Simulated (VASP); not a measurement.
Something may be wrong with this VASP 6.6.1 calculation of NaF.

The input POSCAR:

```
NaF
1.0
    0.0000000000      2.3200000000      2.3200000000
    2.3200000000      0.0000000000      2.3200000000
    2.3200000000      2.3200000000      0.0000000000
Na F
1 1
Direct
    0.0000000000      0.0000000000      0.0000000000
    0.5000000000      0.5000000000      0.5000000000
```

Contents of INCAR.step1:

```
SYSTEM = NaF
  GGA = PE
  ISMEAR = 0
  SIGMA = 0.03
  LWAVE = .FALSE.
  LCHARG = .TRUE.
  NBANDS = 23
  PREC = Accurate
  LASPH = .TRUE.
  LREAL = .FALSE.
  ALGO = Normal
  EDIFF = 1E-6
  NELM = 120
  GGA_COMPAT = .FALSE.
  ENCUT = 460
  EFERMI = MIDGAP
```

File KPOINTS.step1:

```
k-points
0
Gamma
  8 8 8
```

The input INCAR.step2:

```
SYSTEM = NaF
  GGA = PE
  ISMEAR = -5
  LWAVE = .FALSE.
  LCHARG = .FALSE.
  NBANDS = 23
  PREC = Accurate
  LASPH = .TRUE.
  LREAL = .FALSE.
  ALGO = Normal
  EDIFF = 1E-6
  NELM = 63
  GGA_COMPAT = .FALSE.
  ENCUT = 460
  EFERMI = MIDGAP
  NEDOS = 2001
  LORBIT = 11
  EMIN = -15.9647
  EMAX = 9.0353
  ICHARG = 11
```

The input KPOINTS.step2:

```
Automatic mesh
0
Gamma
  1 1 1
  0 0 0
```

Potentials or basis: VASP PAW PBE potentials, release 64 (Na_pv, F).

The run is started by

```bash
$ cat potpaw_PBE.64/Na_pv/POTCAR potpaw_PBE.64/F/POTCAR > POTCAR
$ cp INCAR.step1 INCAR
$ cp KPOINTS.step1 KPOINTS
$ mpirun -np 1 vasp_std > vasp.out
$ cp INCAR.step2 INCAR
$ cp KPOINTS.step2 KPOINTS
$ mpirun -np 1 vasp_std > vasp.out
```

OUTCAR:

```text
SYSTEM = NaF
   GGA = PE
   ISMEAR = -5
   PREC = Accurate
   LASPH = .TRUE.
   LREAL = .FALSE.
   EDIFF = 1E-6
   NELM = 63
   ENCUT = 460
   EFERMI = MIDGAP
   LORBIT = 11
   EMIN = -15.9647
   ICHARG = 11

|       ---->  I REFUSE TO CONTINUE WITH THIS SICK JOB ... BYE!!! <----       |
|                                                                             |
 -----------------------------------------------------------------------------
```

On the terminal:

```text
POSCAR found type information on POSCAR NaF
 POSCAR found :  2 types and       2 ions
[... 17 lines left out ...]

1
```

**Question.** What happened, and what is wrong with the input?

**Answer.** The input was rejected before any iteration. The input holds a flaw that was put in on purpose: tetrahedra on too few k points (KPAR = left out; k = 1 × 1 × 1).

A sound run on the same cell differs in these lines of the main input:
```diff
@@ -12 +12 @@
-  NELM = 63
+  NELM = 120
```
